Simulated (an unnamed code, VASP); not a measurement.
# Si19Mo9 in VASP and in the unnamed code

```
CELL_PARAMETERS angstrom
0.00000 0.00000 -7.87302
4.82527 4.82527 -3.93651
4.82527 -4.82527 -3.93651
ATOMIC_POSITIONS crystal
Si 0.32132 0.00253 0.67789
Si 0.99764 0.00228 0.33105
Si 0.28852 0.38160 0.38160
Si 0.66841 0.33080 0.65545
Si 0.00251 0.66667 0.66667
Si 0.71838 0.95174 0.95174
Si 0.99764 0.33105 0.00228
Si 0.32132 0.67789 0.00253
Si 0.66841 0.65545 0.33080
Si 0.00948 0.00253 0.65545
Si 0.66322 0.95174 0.38160
Si 0.00464 0.33105 0.33105
Si 0.33412 0.33080 0.67789
Si 0.66416 0.66667 0.66667
Si 0.33341 0.00228 0.00228
Si 0.66322 0.38160 0.95174
Si 0.00948 0.65545 0.00253
Si 0.33412 0.67789 0.33080
Si 0.58333 0.16667 0.16667
Mo 0.99971 0.33391 0.66667
Mo 0.66366 0.33598 0.33598
Mo 0.99971 0.66667 0.33391
Mo 0.33333 0.66667 0.66667
Mo 0.66695 0.99943 0.66667
Mo 0.33369 0.33598 0.99735
Mo 0.66695 0.66667 0.99943
Mo 0.00229 0.99735 0.99735
Mo 0.33369 0.99735 0.33598
```

Alike in both runs: functional PBE; k mesh 4 × 4 × 4; occupations gaussian, width 0.1 eV; no spin polarisation.

The unnamed code relaxed the structure, and its values are those at the end. VASP's run is a single point on that final structure, the one shown.

|  | VASP | unnamed code |
| --- | --- | --- |
| version | VASP 6.6.1 | unnamed code |
| potentials or method | VASP PAW PBE potentials, release 64 (Si, Mo_sv) | scalar-relativistic, plane waves, PAW |
| plane-wave cutoff (eV) | 520 | 420 |
| valence electrons in the cell | 202 | 202 |

|  | VASP | unnamed code | unnamed code less VASP |
| --- | --- | --- | --- |
| gap on the k mesh at the Fermi level (eV) | none | none | - |
| rms of the force components (eV/Å) | 0.005 | 0.001 | -0.0039 |

A gap of «none» marks a metal or a gap that the smearing closes.

Cost of the runs:

|  | VASP | unnamed code |
| --- | --- | --- |
| wall time | not given | 164 s |
| run on | 1 core | 4 threads |
| processor | Intel Xeon Platinum 8259CL (Skylake/Cascade Lake) | Arm Neoverse V1 |
| launch command | `mpirun -np 1 vasp_std > vasp.out` | `dft run input.yaml --threads 4 --pin off --max-ram 10240MiB --backend cpu --events-out ev --progress --plain --runs-dir out` |

Each run was timed once on a host shared with other jobs, which can slow it. The unnamed code's time covers its whole relaxation, of 7 steps. The unnamed code was a development build. These times show the scale of the cost.
